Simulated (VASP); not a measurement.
# CoO (R3m) in VASP: a series of runs

The runs below take CoO through single point, with revPBE+D3(BJ)+U, PBEsol+U.

Everything below comes from runs of VASP 6.6.1. Logs are shortened: lines on timing, memory, paths and dates and some standing lists are left out, and cuts for length are marked.

### 1 The cell of the first run

Symmetry: R3m, No. 160, trigonal system. Conventional cell: a = 3.204 Å, b = 3.204 Å, c = 7.699 Å, α = 90.00°, β = 90.00°, γ = 120.00°. Co (site symmetry 3m) has 4 O at 1.91 to 1.96 Å within 2.5 Å. O (site symmetry 3m) has 4 Co at 1.91 to 1.96 Å within 2.5 Å.

### 2 Single point, revPBE+D3(BJ)+U, collinear spin, ferromagnetic start

Contents of POSCAR:

```
CoO
1.0
    1.6022198417      0.9250420569      2.5664708903
   -1.6022198417      0.9250420569      2.5664708903
    0.0000000000     -1.8500841138      2.5664708903
Co O
1 1
Direct
    0.9989783200      0.9989783200      0.9989783200
    0.7510210300      0.7510210300      0.7510210300
```

Contents of INCAR.step1:

```
SYSTEM = CoO
  PREC = Accurate
  ENCUT = 520
  EDIFF = 1E-6
  ISMEAR = 1
  SIGMA = 0.1
  LREAL = .FALSE.
  LASPH = .TRUE.
  NELM = 200
  ALGO = Normal
  ISIF = 2
  LWAVE = .FALSE.
  LCHARG = .TRUE.
  ISPIN = 2
  MAGMOM = 2 0
  LMAXMIX = 4
  LDAU = .TRUE.
  LDAUTYPE = 2
  LDAUL = 2 -1
  LDAUU = 5 0
  LDAUJ = 0 0
  LDAUPRINT = 1
  GGA = RE
  IVDW = 12
  NBANDS = 22
  GGA_COMPAT = .FALSE.
  NEDOS = 2001
  LORBIT = 11
```

Contents of KPOINTS.step1:

```
Automatic mesh
0
G
  10 10 10
  0 0 0
```

Contents of INCAR.step2:

```
SYSTEM = CoO
  PREC = Accurate
  ENCUT = 520
  EDIFF = 1E-6
  ISMEAR = -5
  SIGMA = 0.1
  LREAL = .FALSE.
  LASPH = .TRUE.
  NELM = 200
  ALGO = Normal
  ISIF = 2
  LWAVE = .FALSE.
  LCHARG = .FALSE.
  ISPIN = 2
  MAGMOM = 2 0
  LORBIT = 10
  LMAXMIX = 4
  LDAU = .TRUE.
  LDAUTYPE = 2
  LDAUL = 2 -1
  LDAUU = 5 0
  LDAUJ = 0 0
  LDAUPRINT = 1
  GGA = RE
  IVDW = 12
  NBANDS = 22
  NEDOS = 2001
  ICHARG = 11
  GGA_COMPAT = .FALSE.
```

Contents of KPOINTS.step2:

```
Automatic mesh
0
G
  15 15 15
  0 0 0
```

Potentials or basis: VASP PAW PBE potentials, release 64 (Co_sv, O).

On the command line:

```sh
$ cat potpaw_PBE.64/Co_sv/POTCAR potpaw_PBE.64/O/POTCAR > POTCAR
$ cp INCAR.step1 INCAR
$ cp KPOINTS.step1 KPOINTS
$ mpirun -np 1 vasp_std > vasp.out
$ cp INCAR.step2 INCAR
$ cp KPOINTS.step2 KPOINTS
$ mpirun -np 1 vasp_std > vasp.out
```

OUTCAR:

```text
SYSTEM = CoO
   PREC = Accurate
   ENCUT = 520
   EDIFF = 1E-6
   ISMEAR = -5
   LREAL = .FALSE.
   LASPH = .TRUE.
   NELM = 200
   ISIF = 2
   ISPIN = 2
   LORBIT = 10
   GGA = RE
   IVDW = 12
   ICHARG = 11
 IVDW          = 12

 ion  position               nearest neighbor table
   1  0.999  0.999  0.999-   2 1.91   2 1.96   2 1.96   2 1.96
   2  0.751  0.751  0.751-   1 1.91   1 1.96   1 1.96   1 1.96

  LATTYP: Found a trigonal (rhomboedric) cell.
 ALAT       =     3.1637926700
 COS(alpha) =     0.4870699110

  Lattice vectors:

 A1 = (   1.6022198417,   0.9250420569,   2.5664708903)
 A2 = (  -1.6022198417,   0.9250420569,   2.5664708903)
 A3 = (   0.0000000000,  -1.8500841138,   2.5664708903)

Analysis of symmetry for initial positions (statically):
=====================================================================
 Subroutine PRICEL returns:
 Original cell was already a primitive cell.

 Routine SETGRP: Setting up the symmetry group for a
 trigonal (rhombohedral) supercell.

 Subroutine GETGRP returns: Found  6 space group operations
 (whereof  6 operations were pure point group operations)
 out of a pool of 12 trial point group operations.

The static configuration has the point symmetry C_3v.

Analysis of symmetry for dynamics (positions and initial velocities):
=====================================================================
 Subroutine PRICEL returns:
 Original cell was already a primitive cell.

 Routine SETGRP: Setting up the symmetry group for a
 trigonal (rhombohedral) supercell.

 Subroutine GETGRP returns: Found  6 space group operations
 (whereof  6 operations were pure point group operations)
 out of a pool of 12 trial point group operations.

The dynamic configuration has the point symmetry C_3v.

Analysis of structural, dynamic, and magnetic symmetry:
=====================================================================
 Subroutine PRICEL returns:
 Original cell was already a primitive cell.

 Routine SETGRP: Setting up the symmetry group for a
 trigonal (rhombohedral) supercell.

 Subroutine GETGRP returns: Found  6 space group operations
 (whereof  6 operations were pure point group operations)
 out of a pool of 12 trial point group operations.

The overall configuration has the point symmetry C_3v.

 Subroutine INISYM returns: Found  6 space group operations
 (whereof  6 operations are pure point group operations),
 and found     1 'primitive' translations

----------------------------------------------------------------------------------------

                                     Primitive cell

  volume of cell :      22.8229

  direct lattice vectors                    reciprocal lattice vectors
     1.602219842  0.925042057  2.566470890     0.312067038  0.180171988  0.129880037
    -1.602219842  0.925042057  2.566470890    -0.312067038  0.180171988  0.129880037
     0.000000000 -1.850084114  2.566470890     0.000000000 -0.360343977  0.129880037

  length of vectors
     3.163792670  3.163792670  3.163792670     0.383036037  0.383036037  0.383036037

  position of ions in fractional coordinates (direct lattice)
     0.998978320  0.998978320  0.998978320
     0.751021030  0.751021030  0.751021030

  ion indices of the primitive-cell ions
   primitive index   ion index
                 1           1
                 2           2

----------------------------------------------------------------------------------------

 KPOINTS: Automatic mesh

Automatic generation of k-mesh.
 Grid dimensions read from file:
 generate k-points for:   15   15   15

 Generating k-lattice:

[... 65 lines left out ...]
   EDIFFG = 0.1E-04   stopping-criterion for IOM
   NSW    =      0    number of steps for IOM
   IBRION =     -1    ionic relax: 0-MD 1-quasi-New 2-CG
   NFREE  =      0    steps in history (QN), initial steepest desc. (CG)
   ISIF   =      2    stress and relaxation
   ISYM   =      2    0-nonsym 1-usesym 2-fastsym
   POTIM  = 0.5000    time-step for ionic-motion
   TEBEG  =    0.0;   TEEND  =   0.0 temperature during run
   PSTRESS=    0.0 pullay stress
   NELECT =      23.0000    total number of electrons
   NUPDOWN=      -1.0000    fix difference up-down
   EMIN   =  10.00;   EMAX   =-10.00  energy-range for DOS
   EFERMI =   0.00;   METHOD = LEGACY
   ISMEAR =    -5;   SIGMA  =   0.10  broadening in eV -4-tet -1-fermi 0-gaus
   EFERMI_NEDOS =   21; number of points for ismear=-14 and -15
   IALGO  =     38    algorithm
   IMIX   =      4    mixing-type and parameters
     AMIX     =   0.40;   BMIX     =  1.00
     AMIX_MAG =   1.60;   BMIX_MAG =  1.00
  volume/ion in A,a.u.               =      11.41        77.01
  Fermi-wavevector in a.u.,A,eV,Ry     =   1.641322  3.101648 36.653238  2.693937
  Thomas-Fermi vector in A             =   2.731812
   LORBIT       =     10    0 simple, 1 ext, 2 COOP (PROOUT), +10 PAW based schemes
 LDA+U is selected, type is set to LDAUTYPE =  2
   angular momentum for each species LDAUL =     2   -1
   U (eV)           for each species LDAUU =   5.0  0.0
   J (eV)           for each species LDAUJ =   0.0  0.0
   GGA     = RE    functional components
   LHFCALC =     F    Hartree Fock is set to
   AEXX    =    0.0000 exact exchange contribution
   IVDW    =    12    specifies the selected vdW correction
   LEPSILON=     F    determine dielectric tensor
   LRPA    =     F    only Hartree local field effects (RPA)
 spin polarized calculation
 Fermi weights with tetrahedron method with Bloechl corrections
  energy-cutoff  :      520.00
  volume of cell :       22.82
 maximum number of plane-waves:       625

atom =   1  type =  1  l = 2

 onsite density matrix

spin component  1

  0.9348  0.0000 -0.0000  0.0045  0.0000
  0.0000  0.9335 -0.0000 -0.0000  0.0045
 -0.0000 -0.0000  0.9377  0.0000 -0.0000
  0.0045 -0.0000  0.0000  0.9335  0.0000
  0.0000  0.0045 -0.0000  0.0000  0.9348

spin component  2

  0.3640  0.0000  0.0000 -0.3983 -0.0000
  0.0000  0.6208  0.0000 -0.0000 -0.3983
  0.0000  0.0000  0.0811 -0.0000 -0.0000
 -0.3983 -0.0000 -0.0000  0.6208 -0.0000
 -0.0000 -0.3983 -0.0000 -0.0000  0.3640

 occupancies and eigenvectors

  o =  0.0739  v =  0.0000  0.0000  0.0000  0.0000  0.0000 -0.0002  0.5887  0.0000 -0.0002  0.8083      0.0000  0.0000  0.0000  0.0000  0.0000  0.0000  0.0000  0.0000  0.0000  0.0000
  o =  0.0739  v =  0.0000  0.0000  0.0000  0.0000  0.0000 -0.8083 -0.0002 -0.0000 -0.5887 -0.0002      0.0000  0.0000  0.0000  0.0000  0.0000  0.0000  0.0000  0.0000  0.0000  0.0000
  o =  0.0811  v =  0.0000  0.0000  0.0000  0.0000  0.0000 -0.0000  0.0000 -1.0000 -0.0000  0.0000      0.0000  0.0000  0.0000  0.0000  0.0000  0.0000  0.0000  0.0000  0.0000  0.0000
  o =  0.9109  v =  0.0000  0.0000  0.0000  0.0000  0.0000  0.0000  0.8083  0.0000 -0.0000 -0.5887      0.0000  0.0000  0.0000  0.0000  0.0000  0.0000  0.0000  0.0000  0.0000  0.0000
  o =  0.9109  v =  0.0000  0.0000  0.0000  0.0000  0.0000 -0.5887  0.0000  0.0000  0.8083 -0.0000      0.0000  0.0000  0.0000  0.0000  0.0000  0.0000  0.0000  0.0000  0.0000  0.0000
  o =  0.9296  v =  0.0000  0.7585 -0.0000  0.0000 -0.6517  0.0000  0.0000  0.0000  0.0000  0.0000      0.0000  0.0000  0.0000  0.0000  0.0000  0.0000  0.0000  0.0000  0.0000  0.0000
  o =  0.9296  v = -0.6517  0.0000 -0.0000  0.7585  0.0000  0.0000  0.0000  0.0000  0.0000  0.0000      0.0000  0.0000  0.0000  0.0000  0.0000  0.0000  0.0000  0.0000  0.0000  0.0000
  o =  0.9377  v =  0.0000 -0.0000 -1.0000 -0.0000 -0.0000  0.0000  0.0000  0.0000  0.0000  0.0000      0.0000  0.0000  0.0000  0.0000  0.0000  0.0000  0.0000  0.0000  0.0000  0.0000
  o =  0.9387  v =  0.0000  0.6517 -0.0000 -0.0000  0.7585  0.0000  0.0000  0.0000  0.0000  0.0000      0.0000  0.0000  0.0000  0.0000  0.0000  0.0000  0.0000  0.0000  0.0000  0.0000
  o =  0.9387  v = -0.7585 -0.0000  0.0000 -0.6517 -0.0000  0.0000  0.0000  0.0000  0.0000  0.0000      0.0000  0.0000  0.0000  0.0000  0.0000  0.0000  0.0000  0.0000  0.0000  0.0000

 number of electron      23.0000011 magnetization       2.9999986

 Free energy of the ion-electron system (eV)
  ---------------------------------------------------
  ext. energy  EPLUGINS =         0.00000000
  ---------------------------------------------------
  free energy    TOTEN  =       -10.45081265 eV

  energy without entropy =      -10.45081265  energy(sigma->0) =      -10.45081265

 E-fermi :   6.7004     XC(G=0): -11.1381

 val. band max:        6.6838905168   @ k =   0.0000   0.0000   0.0000
 cond. band min:       7.2730700176   @ k =   0.0000   0.0000   0.0000
 fundamental gap:      0.5891795008
 Fermi energy:         6.7004425999

 spin component 1

 k-point     1 :       0.0000    0.0000    0.0000
  band No.  band energies     occupation
      1     -89.6551      1.00000
      2     -52.9074      1.00000
      3     -52.8463      1.00000
      4     -52.8463      1.00000
      5     -12.4893      1.00000
      6      -0.1405      1.00000
[... 1193 lines left out ...]
     21      31.4943      0.00000
     22      31.7614      0.00000

 [... further k-points ...]

------------------------ aborting loop because EDIFF is reached ----------------------------------------

 Edisp (eV)   -0.85857

 E8    (eV) :    -0.5668

  FORCE on cell =-STRESS in cart. coord.  units (eV):
  Direction    XX          YY          ZZ          XY          YZ          ZX
  --------------------------------------------------------------------------------------
  -------------------------------------------------------------------------------------
  Total       1.12101     1.12101     2.28663     0.00000     0.00000     0.00000
  in kB      78.69530    78.69530   160.52206     0.00000     0.00000     0.00000
  external pressure =      105.97 kB  Pullay stress =        0.00 kB

 VOLUME and BASIS-vectors are now :
 -----------------------------------------------------------------------------
  energy-cutoff  :      520.00
  volume of cell :       22.82
      direct lattice vectors                 reciprocal lattice vectors
     1.602219842  0.925042057  2.566470890     0.312067038  0.180171988  0.129880037
    -1.602219842  0.925042057  2.566470890    -0.312067038  0.180171988  0.129880037
     0.000000000 -1.850084114  2.566470890     0.000000000 -0.360343977  0.129880037

 POSITION                                       TOTAL-FORCE (eV/Angst)
 -----------------------------------------------------------------------------------
      0.00000      0.00000      7.69155         0.000000     -0.000000      0.483990
      0.00000      0.00000      5.78242         0.000000      0.000000     -0.483990
 -----------------------------------------------------------------------------------
    total drift:                                0.000000     -0.000001      0.001753

  FREE ENERGIE OF THE ION-ELECTRON SYSTEM (eV)
  ---------------------------------------------------
  free  energy   TOTEN  =       -11.3093785549 eV

  energy  without entropy=      -11.3093785549  energy(sigma->0) =      -11.30937855

 total charge

# of ion       s       p       d       tot
------------------------------------------
    1        2.178   6.096   6.698  14.972
    2        1.550   3.525   0.000   5.075
--------------------------------------------------
tot          3.728   9.621   6.698  20.048

 magnetization (x)

# of ion       s       p       d       tot
------------------------------------------
    1        0.014   0.024   2.618   2.656
    2        0.015   0.140   0.000   0.156
--------------------------------------------------
tot          0.029   0.164   2.618   2.812
```

Run time: 1.7 min. Hardware: 1 thread of Intel Xeon 6975P-C (Granite Rapids), shared host; peak memory 0.35 GiB.

What came out:

```
Net moment                                            : 3.00 μB per cell
Site moments                                          : Co +2.66; O +0.16 μB
Valence electrons inside the program's atomic spheres : Co 14.97; O 5.08
Dispersion energy per atom                            : -0.429 eV
```

Levels at points of the mesh, in eV from the valence-band top:
Spin up:
```csv
k point,band 10,band 11,band 12,band 13,band 14,band 15,band 16,band 17
"(0.00, 0.00, 0.00)",-3.64,-0.11,-0.11,0.00,0.59,14.43,14.43,15.00
```
Spin down:
| k point | band 7 | band 8 | band 9 | band 10 | band 11 | band 12 | band 13 | band 14 |
| --- | --- | --- | --- | --- | --- | --- | --- | --- |
| (0.00, 0.00, 0.00) | -3.72 | -3.72 | -2.03 | -2.03 | 1.37 | 5.14 | 5.14 | 5.21 |

Eigenvalues of the final occupation matrices:
```csv
site,spin,trace,eigenvalues
site 1 d,1,4.67,0.93 0.93 0.94 0.94 0.94
site 1 d,2,2.05,0.07 0.07 0.08 0.91 0.91
```

Caveat: three body term missing; the PAW data sets were made with another functional, which shifts forces and pressure a little; a cell with one magnetic atom can't hold antiferromagnetic order, which such compounds often take. The state reached can hang on the start; a lower one may exist.

(Part 1 of 2 ends here.)
